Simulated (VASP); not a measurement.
# ZnO in VASP: a series of runs

ZnO is run at these levels: LDA; tasks: single point.

Program: VASP 6.6.1. These are calculated values, not measurements. Logs are shortened: lines on timing, memory, paths and dates and some standing lists are left out, and cuts for length are marked.

**What was measured.**

From “Electronic structure of alkaline earth and post-transition metal oxides”, 2009, arxiv:0908.1581, for a bulk crystal of ZnO: band gap 3.37 eV.

The results are compared with them further down.

## 1. The cell of the first run

It takes space group P6_3mc (No. 186, hexagonal). The conventional cell has a = 3.187 Å, b = 3.187 Å, c = 5.152 Å, α = 90.00°, β = 90.00°, γ = 120.00°. Within 2.6 Å of Zn (site symmetry 3m) lie 4 O at 1.94 to 1.95 Å. O (site symmetry 3m) has 4 Zn at 1.94 to 1.95 Å within 2.6 Å.

## 2. Single point, LDA

The input, INCAR:

```
SYSTEM = ZnO
ALGO = Normal
EDIFF = 1E-6
ENCUT = 600
GGA = CA
GGA_COMPAT = .FALSE.
ISIF = 2
ISMEAR = 0
LASPH = .TRUE.
LCHARG = .FALSE.
LREAL = .FALSE.
LWAVE = .FALSE.
NBANDS = 26
NELM = 120
PREC = Accurate
SIGMA = 0.01
```

The input, KPOINTS:

```
k-points
0
G
  8 8 4
  0 0 0
```

The input, POSCAR:

```
ZnO
1.0
    3.1871458557      0.0000000000      0.0000000000
   -1.5935729279      2.7601492766      0.0000000000
    0.0000000000      0.0000000000      5.1524051663
Zn O
2 2
Direct
    0.3333333333      0.6666666667      0.5002826650
    0.6666666667      0.3333333333      0.0002826650
    0.6666666667      0.3333333333      0.3787273350
    0.3333333333      0.6666666667      0.8787273350
```

Potentials or basis: VASP PAW LDA potentials, release 64 (Zn, O).

The run is started by

```console
$ cat potpaw_LDA.64/Zn/POTCAR potpaw_LDA.64/O/POTCAR > POTCAR
$ mpirun -np 1 vasp_std > vasp.out
```

OUTCAR:

```text
SYSTEM = ZnO
   EDIFF = 1E-6
   ENCUT = 600
   GGA = CA
   ISIF = 2
   ISMEAR = 0
   LASPH = .TRUE.
   LREAL = .FALSE.
   NELM = 120
   PREC = Accurate

 ion  position               nearest neighbor table
   1  0.333  0.667  0.500-   3 1.94   3 1.94   3 1.94   4 1.95
   2  0.667  0.333  0.000-   4 1.94   4 1.94   4 1.94   3 1.95
   3  0.667  0.333  0.379-   1 1.94   1 1.94   1 1.94   2 1.95
   4  0.333  0.667  0.879-   2 1.94   2 1.94   2 1.94   1 1.95

  LATTYP: Found a hexagonal cell.
 ALAT       =     3.1871458557
 C/A-ratio  =     1.6166204496

  Lattice vectors:

 A1 = (   3.1871458557,   0.0000000000,   0.0000000000)
 A2 = (  -1.5935729279,   2.7601492766,   0.0000000000)
 A3 = (   0.0000000000,   0.0000000000,   5.1524051663)

Analysis of symmetry for initial positions (statically):
=====================================================================
 Subroutine PRICEL returns:
 Original cell was already a primitive cell.

 Routine SETGRP: Setting up the symmetry group for a
 hexagonal supercell.

 Subroutine GETGRP returns: Found 12 space group operations
 (whereof  6 operations were pure point group operations)
 out of a pool of 24 trial point group operations.

The static configuration has the point symmetry C_3v.
 The point group associated with its full space group is C_6v.

Analysis of symmetry for dynamics (positions and initial velocities):
=====================================================================
 Subroutine PRICEL returns:
 Original cell was already a primitive cell.

 Routine SETGRP: Setting up the symmetry group for a
 hexagonal supercell.

 Subroutine GETGRP returns: Found 12 space group operations
 (whereof  6 operations were pure point group operations)
 out of a pool of 24 trial point group operations.

The dynamic configuration has the point symmetry C_3v.
 The point group associated with its full space group is C_6v.

 Subroutine INISYM returns: Found 12 space group operations
 (whereof  6 operations are pure point group operations),
 and found     1 'primitive' translations

----------------------------------------------------------------------------------------

                                     Primitive cell
[... 90 lines left out ...]
   LNONCOLLINEAR =      F non collinear calculations
   LSORBIT =      F    spin-orbit coupling
   LASPH  =      T    aspherical Exc in radial PAW
   ENCUT  =  600.0 eV  44.10 Ry    6.64 a.u.   6.37  6.37 10.29*2*pi/ulx,y,z
   NELM   =    120;   NELMIN=  2; NELMDL= -5     # of ELM steps
   EDIFF  = 0.1E-05   stopping-criterion for ELM
   LREAL  =      F    real-space projection
   EDIFFG = 0.1E-04   stopping-criterion for IOM
   NSW    =      0    number of steps for IOM
   IBRION =     -1    ionic relax: 0-MD 1-quasi-New 2-CG
   NFREE  =      0    steps in history (QN), initial steepest desc. (CG)
   ISIF   =      2    stress and relaxation
   ISYM   =      2    0-nonsym 1-usesym 2-fastsym
   POTIM  = 0.5000    time-step for ionic-motion
   TEBEG  =    0.0;   TEEND  =   0.0 temperature during run
   PSTRESS=    0.0 pullay stress
   NELECT =      36.0000    total number of electrons
   NUPDOWN=      -1.0000    fix difference up-down
   EMIN   =  10.00;   EMAX   =-10.00  energy-range for DOS
   EFERMI =   0.00;   METHOD = LEGACY
   ISMEAR =     0;   SIGMA  =   0.01  broadening in eV -4-tet -1-fermi 0-gaus
   EFERMI_NEDOS =   21; number of points for ismear=-14 and -15
   IALGO  =     38    algorithm
   IMIX   =      4    mixing-type and parameters
     AMIX     =   0.40;   BMIX     =  1.00
     AMIX_MAG =   1.60;   BMIX_MAG =  1.00
  volume/ion in A,a.u.               =      11.33        76.47
  Fermi-wavevector in a.u.,A,eV,Ry     =   1.516099  2.865011 31.273745  2.298555
  Thomas-Fermi vector in A             =   2.625534
   LORBIT       =      0    0 simple, 1 ext, 2 COOP (PROOUT), +10 PAW based schemes
   GGA     = CA    functional components
   LHFCALC =     F    Hartree Fock is set to
   AEXX    =    0.0000 exact exchange contribution
   IVDW    =     0    specifies the selected vdW correction
   LEPSILON=     F    determine dielectric tensor
   LRPA    =     F    only Hartree local field effects (RPA)
 non-spin polarized calculation
 Gauss-broadening in eV      SIGMA  =   0.01
  energy-cutoff  :      600.00
  volume of cell :       45.33
 maximum number of plane-waves:      1534
 NGX is ok and might be reduce to    28
   NGX = 13   NGY = 13   NGZ = 21

 number of electron      35.9999997 magnetization

 Free energy of the ion-electron system (eV)
  ---------------------------------------------------
  ext. energy  EPLUGINS =         0.00000000
  ---------------------------------------------------
  free energy    TOTEN  =       -21.16113997 eV

  energy without entropy =      -21.16113997  energy(sigma->0) =      -21.16113997

 E-fermi :   1.4537     XC(G=0): -11.7252

 val. band max:        1.3507623387   @ k =   0.0000   0.0000   0.0000
 cond. band min:       2.1597608090   @ k =   0.0000   0.0000   0.0000
 fundamental gap:      0.8089984703
 Fermi energy:         1.4537367140

 k-point     1 :       0.0000    0.0000    0.0000
  band No.  band energies     occupation
      1     -16.8733      2.00000
      2     -16.0302      2.00000
      3      -4.7739      2.00000
      4      -4.6818      2.00000
      5      -4.6818      2.00000
      6      -4.6434      2.00000
[... 685 lines left out ...]
     25      15.1502      0.00000
     26      15.1502      0.00000

 [... further k-points ...]

------------------------ aborting loop because EDIFF is reached ----------------------------------------

  FORCE on cell =-STRESS in cart. coord.  units (eV):
  Direction    XX          YY          ZZ          XY          YZ          ZX
  --------------------------------------------------------------------------------------
  -------------------------------------------------------------------------------------
  Total        0.2530449      0.2530449      0.2516789     -0.0000000      0.0000000      0.0000000
  in kB        8.9446556      8.9446556      8.8963724     -0.0000000      0.0000000      0.0000000
  external PRESSURE =       8.9285612 kB  Pullay stress =       0.0000000 kB

 VOLUME and BASIS-vectors are now :
 -----------------------------------------------------------------------------
  energy-cutoff  :      600.00
  volume of cell :       45.33
      direct lattice vectors                 reciprocal lattice vectors
     3.187145856  0.000000000  0.000000000     0.313760350  0.181149623  0.000000000
    -1.593572928  2.760149277  0.000000000     0.000000000  0.362299245  0.000000000
     0.000000000  0.000000000  5.152405166     0.000000000  0.000000000  0.194084116

 POSITION                                       TOTAL-FORCE (eV/Angst)
 -----------------------------------------------------------------------------------
     -0.00000      1.84010      2.57766         0.000000     -0.000000      0.001652
      1.59357      0.92005      0.00146        -0.000000      0.000000      0.001652
      1.59357      0.92005      1.95136         0.000000     -0.000000     -0.001652
     -0.00000      1.84010      4.52756        -0.000000      0.000000     -0.001652
 -----------------------------------------------------------------------------------
    total drift:                               -0.000000     -0.000001     -0.000310

  FREE ENERGIE OF THE ION-ELECTRON SYSTEM (eV)
  ---------------------------------------------------
  free  energy   TOTEN  =       -21.1611399668 eV

  energy  without entropy=      -21.1611399668  energy(sigma->0) =      -21.16113997
```

Run time: 42 s. Hardware: 1 thread of Intel Xeon (Emerald Rapids), shared host; peak memory 0.17 GiB.

Results:

* Free energy: -21.1611 eV
* Pressure: 0.9 GPa
* Band gap on the k mesh: 0.81 eV

## 3. Single point, LDA (equal xy, yz and zx engineering shears of -0.5 %)

The input, INCAR:

```
SYSTEM = ZnO
  ALGO = Normal
  EDIFF = 1E-6
  ENCUT = 600
  GGA_COMPAT = .FALSE.
  ISIF = 2
  ISMEAR = 0
  LASPH = .TRUE.
  LCHARG = .FALSE.
  LREAL = .FALSE.
  LWAVE = .FALSE.
  NBANDS = 26
  NELM = 120
  PREC = Accurate
  SIGMA = 0.01
```

KPOINTS is that of step 2.

The input, POSCAR:

```
ZnO
1.0
    3.1871458557     -0.0079678646     -0.0079678646
   -1.6004733011      2.7641332090     -0.0029164409
   -0.0128810129     -0.0128810129      5.1524051663
Zn O
2 2
Direct
    0.3343939482      0.6672245198      0.5002820302
    0.6671329209      0.3338928140      0.0002934454
    0.6647383902      0.3327640024      0.3787130094
    0.3337347407      0.6661186637      0.8787315151
```

Potentials or basis: VASP PAW LDA potentials, release 64 (Zn, O).

The run is started by

```console
$ cat potpaw_LDA.64/Zn/POTCAR potpaw_LDA.64/O/POTCAR > POTCAR
$ mpirun -np 1 vasp_std > vasp.out
```

OUTCAR:

```text
SYSTEM = ZnO
   EDIFF = 1E-6
   ENCUT = 600
   ISIF = 2
   ISMEAR = 0
   LASPH = .TRUE.
   LREAL = .FALSE.
   NELM = 120
   PREC = Accurate

 ion  position               nearest neighbor table
   1  0.334  0.667  0.500-   3 1.94   3 1.94   3 1.94   4 1.95
   2  0.667  0.334  0.000-   4 1.94   4 1.94   4 1.94   3 1.95
   3  0.665  0.333  0.379-   1 1.94   1 1.94   1 1.94   2 1.95
   4  0.334  0.666  0.879-   2 1.94   2 1.94   2 1.94   1 1.95

  LATTYP: Found a triclinic cell.
 ALAT       =     3.1802666035
 B/A-ratio  =     1.0021693690
 C/A-ratio  =     1.6201274959
 COS(alpha) =     0.0049936876
 COS(beta)  =     0.0068363024
 COS(gamma) =     0.4967506424

  Lattice vectors:

 A1 = (   1.5866725546,   2.7561653444,  -0.0108843055)
 A2 = (   3.1871458557,  -0.0079678646,  -0.0079678646)
 A3 = (   0.0128810129,   0.0128810129,  -5.1524051663)

Analysis of symmetry for initial positions (statically):
=====================================================================
 Subroutine PRICEL returns:
 Original cell was already a primitive cell.

 Routine SETGRP: Setting up the symmetry group for a
 triclinic supercell.

 Subroutine GETGRP returns: Found  1 space group operations
 (whereof  1 operations were pure point group operations)
 out of a pool of  2 trial point group operations.

The static configuration has the point symmetry C_1 .

Analysis of symmetry for dynamics (positions and initial velocities):
=====================================================================
 Subroutine PRICEL returns:
 Original cell was already a primitive cell.

 Routine SETGRP: Setting up the symmetry group for a
 triclinic supercell.

 Subroutine GETGRP returns: Found  1 space group operations
 (whereof  1 operations were pure point group operations)
 out of a pool of  2 trial point group operations.

The dynamic configuration has the point symmetry C_1 .
[... 120 lines left out ...]
   IALGO  =     38    algorithm
   IMIX   =      4    mixing-type and parameters
     AMIX     =   0.40;   BMIX     =  1.00
     AMIX_MAG =   1.60;   BMIX_MAG =  1.00
  volume/ion in A,a.u.               =      11.33        76.47
  Fermi-wavevector in a.u.,A,eV,Ry     =   1.516108  2.865029 31.274137  2.298584
  Thomas-Fermi vector in A             =   2.625542
   LORBIT       =      0    0 simple, 1 ext, 2 COOP (PROOUT), +10 PAW based schemes
   GGA     = CA    functional components
   LHFCALC =     F    Hartree Fock is set to
   AEXX    =    0.0000 exact exchange contribution
   IVDW    =     0    specifies the selected vdW correction
   LEPSILON=     F    determine dielectric tensor
   LRPA    =     F    only Hartree local field effects (RPA)
 non-spin polarized calculation
 Gauss-broadening in eV      SIGMA  =   0.01
  energy-cutoff  :      600.00
  volume of cell :       45.32
 maximum number of plane-waves:      1536
 NGX is ok and might be reduce to    28
   NGX = 13   NGY = 13   NGZ = 21

 number of electron      35.9999996 magnetization

 Free energy of the ion-electron system (eV)
  ---------------------------------------------------
  ext. energy  EPLUGINS =         0.00000000
  ---------------------------------------------------
  free energy    TOTEN  =       -21.16075698 eV

  energy without entropy =      -21.16075698  energy(sigma->0) =      -21.16075698

 E-fermi :   1.4777     XC(G=0): -11.7254

 val. band max:        1.3576468852   @ k =   0.0000   0.0000   0.0000
 cond. band min:       2.1596835964   @ k =   0.0000   0.0000   0.0000
 fundamental gap:      0.8020367111
 Fermi energy:         1.4777233242

 k-point     1 :       0.0000    0.0000    0.0000
  band No.  band energies     occupation
      1     -16.8731      2.00000
      2     -16.0299      2.00000
      3      -4.7740      2.00000
      4      -4.6882      2.00000
      5      -4.6767      2.00000
      6      -4.6416      2.00000
[... 685 lines left out ...]
     25      14.2308      0.00000
     26      14.9323      0.00000

 [... further k-points ...]

------------------------ aborting loop because EDIFF is reached ----------------------------------------

  FORCE on cell =-STRESS in cart. coord.  units (eV):
  Direction    XX          YY          ZZ          XY          YZ          ZX
  --------------------------------------------------------------------------------------
  -------------------------------------------------------------------------------------
  Total        0.2541124      0.2547789      0.2543924      0.0578599      0.0525573      0.0525686
  in kB        8.9825580      9.0061199      8.9924567      2.0452748      1.8578338      1.8582333
  external PRESSURE =       8.9937115 kB  Pullay stress =       0.0000000 kB

 VOLUME and BASIS-vectors are now :
 -----------------------------------------------------------------------------
  energy-cutoff  :      600.00
  volume of cell :       45.32
      direct lattice vectors                 reciprocal lattice vectors
     3.187145856 -0.007967865 -0.007967865     0.314218297  0.181938269  0.001240391
    -1.600473301  2.764133209 -0.002916441     0.000908030  0.362303785  0.000908030
    -0.012881013 -0.012881013  5.152405166     0.000486432  0.000486432  0.194086548

 POSITION                                       TOTAL-FORCE (eV/Angst)
 -----------------------------------------------------------------------------------
     -0.00856      1.83519      2.57305         0.002730      0.000876      0.002085
      1.59186      0.91760     -0.00478        -0.000981      0.000923      0.000730
      1.58116      0.90963      1.94502        -0.001305     -0.000858     -0.000627
     -0.01376      1.82726      4.52298        -0.000444     -0.000941     -0.002187
 -----------------------------------------------------------------------------------
    total drift:                                0.000181      0.000173     -0.000416

  FREE ENERGIE OF THE ION-ELECTRON SYSTEM (eV)
  ---------------------------------------------------
  free  energy   TOTEN  =       -21.1607569820 eV

  energy  without entropy=      -21.1607569820  energy(sigma->0) =      -21.16075698
```

OSZICAR:

```text
N       E                     dE             d eps       ncg     rms          rms(c)
DAV:   1     0.311384047876E+03    0.31138E+03   -0.19750E+04  6976   0.226E+03
DAV:   2     0.986116506844E+01   -0.30152E+03   -0.28267E+03  7098   0.444E+02
DAV:   3    -0.235288636327E+02   -0.33390E+02   -0.32936E+02  7588   0.148E+02
DAV:   4    -0.242346025435E+02   -0.70574E+00   -0.70380E+00  7622   0.214E+01
DAV:   5    -0.242381935826E+02   -0.35910E-02   -0.35908E-02  7504   0.161E+00    0.156E+01
DAV:   6    -0.210569399728E+02    0.31813E+01   -0.59107E+00 10616   0.607E+01    0.998E+00
DAV:   7    -0.212269670827E+02   -0.17003E+00   -0.27524E+00  7068   0.165E+01    0.587E+00
DAV:   8    -0.212127492042E+02    0.14218E-01   -0.56287E-01  9400   0.739E+00    0.168E+00
DAV:   9    -0.211583453932E+02    0.54404E-01   -0.10751E-01 10026   0.678E+00    0.318E-01
DAV:  10    -0.211608183072E+02   -0.24729E-02   -0.37902E-02  7010   0.134E+00    0.940E-02
DAV:  11    -0.211607532017E+02    0.65105E-04   -0.40524E-04  8796   0.230E-01    0.208E-02
DAV:  12    -0.211607562391E+02   -0.30374E-05   -0.51135E-05  8248   0.212E-01    0.811E-03
DAV:  13    -0.211607569820E+02   -0.74294E-06   -0.68463E-06  8068   0.835E-02
   1 F= -.21160757E+02 E0= -.21160757E+02  d E =-.530984E-67
```

stdout:

```text
POSCAR found type information on POSCAR ZnO
 POSCAR found :  2 types and       4 ions
 scaLAPACK will be used
 LDA part: xc-table for (Slater(with rela. corr.)+CA(PZ))
 , standard interpolation
 POSCAR, INCAR and KPOINTS ok, starting setup
 FFT: planning ... GRIDC
 FFT: planning ... GRID_SOFT
 FFT: planning ... GRID
 WAVECAR not read
 entering main loop
```

It took 2.5 min on 1 thread of Intel Xeon 8481C, shared host; peak memory 0.27 GiB.

Results:

```
Free energy            : -21.1608 eV
Pressure               : 0.9 GPa
Largest force          : 0.004 eV/Å
Band gap on the k mesh : 0.80 eV
```

Forces on the atoms (eV/Å):
```
Zn   0.003  0.001  0.002
Zn  -0.001  0.001  0.001
O   -0.001 -0.001 -0.001
O    0.000 -0.001 -0.002
```

Caveat: the cell differs from its parent crystal (equal xy, yz and zx engineering shears of -0.5 %).

## 4. Comparison with measurements

Step 2. Against the measured gap of ZnO, 3.37 eV (quoted in “Electronic structure of alkaline earth and post-transition metal oxides”, 2009, arxiv:0908.1581), the calculated 0.81 eV is off by -2.56 eV. So large a miss can be the level of theory's own, or it may mean another phase, state or a wrong row. The value is that of LDA, without temperature or zero-point motion. Semilocal functionals fall short of measured gaps as a rule.
